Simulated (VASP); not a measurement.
# GaPH2 in VASP: notebook

GaPH2 is run at these levels: PBE+D3(BJ); tasks: single point.

Everything below comes from runs of VASP 6.6.1. Logs are shortened: lines on timing, memory, paths and dates and some standing lists are left out, and cuts for length are marked.

**1. The cell of the first run**

The cell holds a slab with vacuum, 4 atoms: a = 3.955 Å, b = 3.955 Å, c = 32.000 Å, α = 90.00°, β = 90.00°, γ = 120.00°.

**2. Single point, PBE+D3(BJ) (biaxial strain +0.020, then relaxed in part)**

The input, INCAR:

```
ALGO = Normal ; DIPOL = 0.5 0.5 0.501
EDIFF = 1E-6 ; ENCUT = 400
GGA = PE ; GGA_COMPAT = F
IDIPOL = 3 ; ISIF = 2
ISMEAR = 0 ; IVDW = 12
LASPH = T ; LCHARG = F
LDIPOL = T ; LREAL = F
LWAVE = F ; NBANDS = 18
NELM = 120 ; NELMDL = -8
PREC = Accurate ; SIGMA = 0.02
```

The input, KPOINTS:

```
k-points
0
Gamma
  9 9 1
```

The input, POSCAR:

```
GaPH2
1.0
    3.9554244373      0.0000000000      0.0000000000
   -1.9777122187      3.4254980454      0.0000000000
    0.0000000000      0.0000000000     32.0000000000
Ga P H
1 1 2
Direct
    0.3333333333      0.6666666667      0.5118797171
    0.6666666667      0.3333333333      0.4883386077
    0.3333333333      0.6666666667      0.5605787845
    0.6666666667      0.3333333333      0.4438903908
```

Potentials or basis: VASP PAW PBE potentials, release 64 (Ga_d, P, H).

Run with:

```console
> cat potpaw_PBE.64/Ga_d/POTCAR potpaw_PBE.64/P/POTCAR potpaw_PBE.64/H/POTCAR > POTCAR
> mpirun -np 1 vasp_std > vasp.out
```

OUTCAR:

```text
EDIFF = 1E-6
   ENCUT = 400
   GGA = PE
   ISIF = 2
   ISMEAR = 0
   IVDW = 12
   LASPH = T
   LREAL = F
   NELM = 120
   NELMDL = -8
   PREC = Accurate
 IVDW          = 12

 ion  position               nearest neighbor table
   1  0.333  0.667  0.512-   3 1.56   2 2.40   2 2.40   2 2.40
   2  0.667  0.333  0.488-   4 1.42   1 2.40   1 2.40   1 2.40
   3  0.333  0.667  0.561-   1 1.56
   4  0.667  0.333  0.444-   2 1.42

  LATTYP: Found a hexagonal cell.
 ALAT       =     3.9554244373
 C/A-ratio  =     8.0901558119

  Lattice vectors:

 A1 = (   3.9554244373,   0.0000000000,   0.0000000000)
 A2 = (  -1.9777122187,   3.4254980454,   0.0000000000)
 A3 = (   0.0000000000,   0.0000000000,  32.0000000000)

Analysis of symmetry for initial positions (statically):
=====================================================================
 Subroutine PRICEL returns:
 Original cell was already a primitive cell.

 Routine SETGRP: Setting up the symmetry group for a
 hexagonal supercell.

 Subroutine GETGRP returns: Found  6 space group operations
 (whereof  6 operations were pure point group operations)
 out of a pool of 24 trial point group operations.

The static configuration has the point symmetry C_3v.

Analysis of symmetry for dynamics (positions and initial velocities):
=====================================================================
 Subroutine PRICEL returns:
 Original cell was already a primitive cell.

 Routine SETGRP: Setting up the symmetry group for a
 hexagonal supercell.

 Subroutine GETGRP returns: Found  6 space group operations
 (whereof  6 operations were pure point group operations)
 out of a pool of 24 trial point group operations.

The dynamic configuration has the point symmetry C_3v.

 Subroutine INISYM returns: Found  6 space group operations
 (whereof  6 operations are pure point group operations),
 and found     1 'primitive' translations

----------------------------------------------------------------------------------------

                                     Primitive cell

  volume of cell :     433.5776

  direct lattice vectors                    reciprocal lattice vectors
     3.955424437  0.000000000  0.000000000     0.252817369  0.145964176  0.000000000
    -1.977712219  3.425498045  0.000000000     0.000000000  0.291928352  0.000000000
     0.000000000  0.000000000 32.000000000     0.000000000  0.000000000  0.031250000

  length of vectors
     3.955424437  3.955424437 32.000000000     0.291928352  0.291928352  0.031250000

  position of ions in fractional coordinates (direct lattice)
     0.333333333  0.666666667  0.511879717
     0.666666667  0.333333333  0.488338608
     0.333333333  0.666666667  0.560578785
     0.666666667  0.333333333  0.443890391

  ion indices of the primitive-cell ions
   primitive index   ion index
                 1           1
                 2           2
                 3           3
                 4           4

----------------------------------------------------------------------------------------

 KPOINTS: k-points

Automatic generation of k-mesh.
 Grid dimensions read from file:
 generate k-points for:    9    9    1

 Generating k-lattice:

  Cartesian coordinates                     Fractional coordinates (reciprocal lattice)
     0.028090819  0.016218242  0.000000000     0.111111111  0.000000000  0.000000000
     0.000000000  0.032436484  0.000000000     0.000000000  0.111111111  0.000000000
     0.000000000  0.000000000  0.031250000     0.000000000  0.000000000  1.000000000

  Length of vectors
     0.032436484  0.032436484  0.031250000

  Shift w.r.t. Gamma in fractional coordinates (k-lattice)
     0.000000000  0.000000000  0.000000000

 Subroutine IBZKPT returns following result:
 ===========================================

 Found     12 irreducible k-points:

 Following reciprocal coordinates:
            Coordinates               Weight
  0.000000  0.000000  0.000000      1.000000
  0.111111  0.000000  0.000000      6.000000
  0.222222 -0.000000  0.000000      6.000000
  0.333333  0.000000  0.000000      6.000000
  0.444444 -0.000000  0.000000      6.000000
  0.111111  0.111111  0.000000      6.000000
  0.222222  0.111111  0.000000     12.000000
  0.333333  0.111111  0.000000     12.000000
  0.444444  0.111111  0.000000      6.000000
  0.222222  0.222222  0.000000      6.000000
  0.333333  0.222222  0.000000     12.000000
  0.333333  0.333333  0.000000      2.000000
   k-points           NKPTS =     12   k-points in BZ     NKDIM =     12   number of bands    NBANDS=     18
   number of dos      NEDOS =    301   number of ions     NIONS =      4
   total plane-waves  NPLWV = 164640
   dimension x,y,z NGX =    28 NGY =   28 NGZ =  210
   dimension x,y,z NGXF=    56 NGYF=   56 NGZF=  420
   ions per type =               1   1   2
   NGX,Y,Z   is equivalent  to a cutoff of  11.77, 11.77, 10.91 a.u.
   NGXF,Y,Z  is equivalent  to a cutoff of  23.54, 23.54, 21.82 a.u.
 SYSTEM =  unknown system
   PREC   = accura    normal or accurate (medium, high low for compatibility)
   ISTART =      0    job   : 0-new  1-cont  2-samecut
   ICHARG =      2    charge: 1-file 2-atom 10-const
   ISPIN  =      1    spin polarized calculation?
   LNONCOLLINEAR =      F non collinear calculations
   LSORBIT =      F    spin-orbit coupling
   LASPH  =      T    aspherical Exc in radial PAW
   ENCUT  =  400.0 eV  29.40 Ry    5.42 a.u.   6.45  6.45 52.18*2*pi/ulx,y,z
   NELM   =    120;   NELMIN=  2; NELMDL= -8     # of ELM steps
   EDIFF  = 0.1E-05   stopping-criterion for ELM
   LREAL  =      F    real-space projection
   EDIFFG = 0.1E-04   stopping-criterion for IOM
   NSW    =      0    number of steps for IOM
   IBRION =     -1    ionic relax: 0-MD 1-quasi-New 2-CG
   NFREE  =      0    steps in history (QN), initial steepest desc. (CG)
   ISIF   =      2    stress and relaxation
   ISYM   =      2    0-nonsym 1-usesym 2-fastsym
   POTIM  = 0.5000    time-step for ionic-motion
   TEBEG  =    0.0;   TEEND  =   0.0 temperature during run
   PSTRESS=    0.0 pullay stress
   NELECT =      20.0000    total number of electrons
   NUPDOWN=      -1.0000    fix difference up-down
   EMIN   =  10.00;   EMAX   =-10.00  energy-range for DOS
   EFERMI =   0.00;   METHOD = LEGACY
   ISMEAR =     0;   SIGMA  =   0.02  broadening in eV -4-tet -1-fermi 0-gaus
   EFERMI_NEDOS =   21; number of points for ismear=-14 and -15
   IALGO  =     38    algorithm
   IMIX   =      4    mixing-type and parameters
     AMIX     =   0.40;   BMIX     =  1.00
     AMIX_MAG =   1.60;   BMIX_MAG =  1.00
  volume/ion in A,a.u.               =     108.39       731.48
  Fermi-wavevector in a.u.,A,eV,Ry     =   0.587123  1.109502  4.690114  0.344714
  Thomas-Fermi vector in A             =   1.633874
   LORBIT       =      0    0 simple, 1 ext, 2 COOP (PROOUT), +10 PAW based schemes
   GGA     = PE    functional components
   LHFCALC =     F    Hartree Fock is set to
   AEXX    =    0.0000 exact exchange contribution
   IVDW    =    12    specifies the selected vdW correction
   LEPSILON=     F    determine dielectric tensor
   LRPA    =     F    only Hartree local field effects (RPA)
 non-spin polarized calculation
 Gauss-broadening in eV      SIGMA  =   0.02
  energy-cutoff  :      400.00
  volume of cell :      433.58
 maximum number of plane-waves:      7937
 NGX is ok and might be reduce to    28
   NGX = 13   NGY = 13   NGZ =105

 dipolmoment           0.000000      0.000000     -0.000007 electrons x Angstroem

 number of electron      20.0000009 magnetization

 dipolmoment           0.000000      0.000000      0.116047 electrons x Angstroem

 Free energy of the ion-electron system (eV)
  ---------------------------------------------------
  ext. energy  EPLUGINS =         0.00000000
  ---------------------------------------------------
  free energy    TOTEN  =       -15.43561143 eV

  energy without entropy =      -15.43561143  energy(sigma->0) =      -15.43561143

 E-fermi :  -4.4773     XC(G=0):  -1.5665

 val. band max:       -4.5993900975   @ k =   0.0000   0.0000   0.0000
 cond. band min:      -2.3674837812   @ k =   0.0000   0.0000   0.0000
 fundamental gap:      2.2319063163
 Fermi energy:        -4.4773493548

 k-point     1 :       0.0000    0.0000    0.0000
  band No.  band energies     occupation
      1     -18.1980      2.00000
      2     -18.1894      2.00000
      3     -18.1894      2.00000
      4     -18.0519      2.00000
      5     -18.0519      2.00000
      6     -15.6343      2.00000
[... 10 lines left out ...]
     17       1.0984      0.00000
     18       1.6601      0.00000

 k-point     2 :       0.1111    0.0000    0.0000
  band No.  band energies     occupation
      1     -18.2120      2.00000
      2     -18.1849      2.00000
      3     -18.1778      2.00000
      4     -18.0552      2.00000
      5     -18.0523      2.00000
      6     -15.5271      2.00000
[... 10 lines left out ...]
     17       1.2753      0.00000
     18       1.8036      0.00000

 k-point     3 :       0.2222   -0.0000    0.0000
  band No.  band energies     occupation
      1     -18.2319      2.00000
      2     -18.1735      2.00000
      3     -18.1638      2.00000
      4     -18.0627      2.00000
      5     -18.0533      2.00000
      6     -15.2273      2.00000
[... 10 lines left out ...]
     17       1.8630      0.00000
     18       2.1334      0.00000

 k-point     4 :       0.3333    0.0000    0.0000
  band No.  band energies     occupation
      1     -18.2504      2.00000
      2     -18.1605      2.00000
      3     -18.1520      2.00000
      4     -18.0702      2.00000
      5     -18.0543      2.00000
      6     -14.8147      2.00000
[... 123 lines left out ...]
      4     -18.0700      2.00000
      5     -18.0575      2.00000
      6     -14.6078      2.00000
[... 10 lines left out ...]
     17       2.4267      0.00000
     18       2.9839      0.00000

 k-point    11 :       0.3333    0.2222    0.0000
  band No.  band energies     occupation
      1     -18.2570      2.00000
      2     -18.1568      2.00000
      3     -18.1447      2.00000
      4     -18.0706      2.00000
      5     -18.0602      2.00000
      6     -14.3302      2.00000
[... 10 lines left out ...]
     17       3.3905      0.00000
     18       3.9168      0.00000

 k-point    12 :       0.3333    0.3333    0.0000
  band No.  band energies     occupation
      1     -18.2566      2.00000
      2     -18.1554      2.00000
      3     -18.1459      2.00000
      4     -18.0671      2.00000
      5     -18.0646      2.00000
      6     -14.2286      2.00000
[... 10 lines left out ...]
     17       4.0327      0.00000
     18       4.1838      0.00000

------------------------ aborting loop because EDIFF is reached ----------------------------------------

 vacuum level on the upper side and lower side of the slab       (xc-potential included)         0.747        -0.770

 Edisp (eV)   -0.34327

 E8    (eV) :    -0.1407

  FORCE on cell =-STRESS in cart. coord.  units (eV):
  Direction    XX          YY          ZZ          XY          YZ          ZX
  --------------------------------------------------------------------------------------
  -------------------------------------------------------------------------------------
  Total      -1.10181    -1.10181    -0.18453     0.00000     0.00000    -0.00000
  in kB      -4.07146    -4.07146    -0.68189     0.00000     0.00000    -0.00000
  external pressure =       -2.94 kB  Pullay stress =        0.00 kB

 VOLUME and BASIS-vectors are now :
 -----------------------------------------------------------------------------
  energy-cutoff  :      400.00
  volume of cell :      433.58
      direct lattice vectors                 reciprocal lattice vectors
     3.955424437  0.000000000  0.000000000     0.252817369  0.145964176  0.000000000
    -1.977712219  3.425498045  0.000000000     0.000000000  0.291928352  0.000000000
     0.000000000  0.000000000 32.000000000     0.000000000  0.000000000  0.031250000

 POSITION                                       TOTAL-FORCE (eV/Angst)
 -----------------------------------------------------------------------------------
     -0.00000      2.28367     16.38015         0.000000      0.000000      0.023654
      1.97771      1.14183     15.62684        -0.000000     -0.000000     -0.023396
     -0.00000      2.28367     17.93852         0.000000     -0.000000     -0.013858
      1.97771      1.14183     14.20449         0.000000     -0.000000      0.013599
 -----------------------------------------------------------------------------------
    total drift:                               -0.000001     -0.000000     -0.000633

  FREE ENERGIE OF THE ION-ELECTRON SYSTEM (eV)
  ---------------------------------------------------
  free  energy   TOTEN  =       -15.7788843036 eV

  energy  without entropy=      -15.7788843036  energy(sigma->0) =      -15.77888430

 vacuum level on the upper side and lower side of the slab         1.732         0.185
```

Run time: 3 min. Hardware: 1 thread of Intel Xeon 8481C, shared host; peak memory 0.45 GiB.

What came out:

* Free energy: -15.7789 eV
* Largest force: 0.024 eV/Å
* Band gap on the k mesh: 2.23 eV
* Dispersion energy per atom: -0.086 eV

Forces on the atoms (eV/Å):
```
Ga   0.000  0.000  0.024
P    0.000  0.000 -0.023
H    0.000  0.000 -0.014
H    0.000  0.000  0.014
```

Levels at points of the mesh, in eV from the valence-band top:
| k point | band 6 | band 7 | band 8 | band 9 | band 10 | band 11 | band 12 | band 13 | band 14 | band 15 |
| --- | --- | --- | --- | --- | --- | --- | --- | --- | --- | --- |
| (0.00, 0.00, 0.00) | -11.03 | -5.64 | -1.77 | 0.00 | 0.00 | 2.23 | 4.01 | 4.91 | 5.20 | 5.20 |

Caveat: the cell differs from its parent crystal (biaxial strain +0.020, then relaxed in part).

**3. Single point, PBE+D3(BJ)**

This run uses another cell than the first one.

The input, INCAR:

```
PREC = Accurate
ENCUT = 400
EDIFF = 1E-6
ISMEAR = 0
SIGMA = 0.1
LREAL = False
LASPH = True
NELM = 120
ALGO = Normal
ISIF = 2
LWAVE = False
LCHARG = False
LDIPOL = True
IDIPOL = 3
DIPOL = 0.5 0.5 0.501
GGA = PE
IVDW = 12
NBANDS = 18
GGA_COMPAT = False
NELMDL = -8
```

The input, KPOINTS:

```
regular mesh
0
Gamma
  6 6 1
```

The input, POSCAR:

```
GaPH2
1.0
    3.7395700000      0.0000000000      0.0000000000
   -1.8697850000      3.2385626192      0.0000000000
    0.0000000000      0.0000000000     32.0000000000
Ga P H
1 1 2
Direct
    0.3333333333      0.6666666667      0.5119270833
    0.6666666667      0.3333333333      0.4880729167
    0.3333333333      0.6666666667      0.5597395833
    0.6666666667      0.3333333333      0.4449479167
```

Potentials or basis: VASP PAW PBE potentials, release 64 (Ga_d, P, H).

Run with:

```console
> cat potpaw_PBE.64/Ga_d/POTCAR potpaw_PBE.64/P/POTCAR potpaw_PBE.64/H/POTCAR > POTCAR
> mpirun -np 1 vasp_std > vasp.out
```

It took 86 s on 1 thread of Intel Xeon 8481C, shared host; peak memory 0.36 GiB.

The run converged. Its results:

| Item | Value |
| --- | --- |
| Free energy | -15.6763 eV |
| Largest force | 0.910 eV/Å |
| Band gap on the k mesh | 2.85 eV |
| Dispersion energy per atom | -0.098 eV |

Forces in eV/Å, atoms in the order of the input:
```
Ga   0.000  0.000  0.294
P    0.000  0.000  0.251
H    0.000  0.000  0.365
H    0.000  0.000 -0.910
```

Levels at points of the mesh, in eV from the valence-band top:
| k point | band 7 | band 8 | band 9 | band 10 | band 11 | band 12 | band 13 | band 14 |
| --- | --- | --- | --- | --- | --- | --- | --- | --- |
| (0.00, 0.00, 0.00) | -6.33 | -2.12 | 0.00 | 0.00 | 2.85 | 3.60 | 4.49 | 5.05 |
| (0.50, 0.00, 0.00) | -6.48 | -4.50 | -1.97 | -1.52 | 3.09 | 4.17 | 5.16 | 7.11 |

(Part 1 of 2 ends here.)
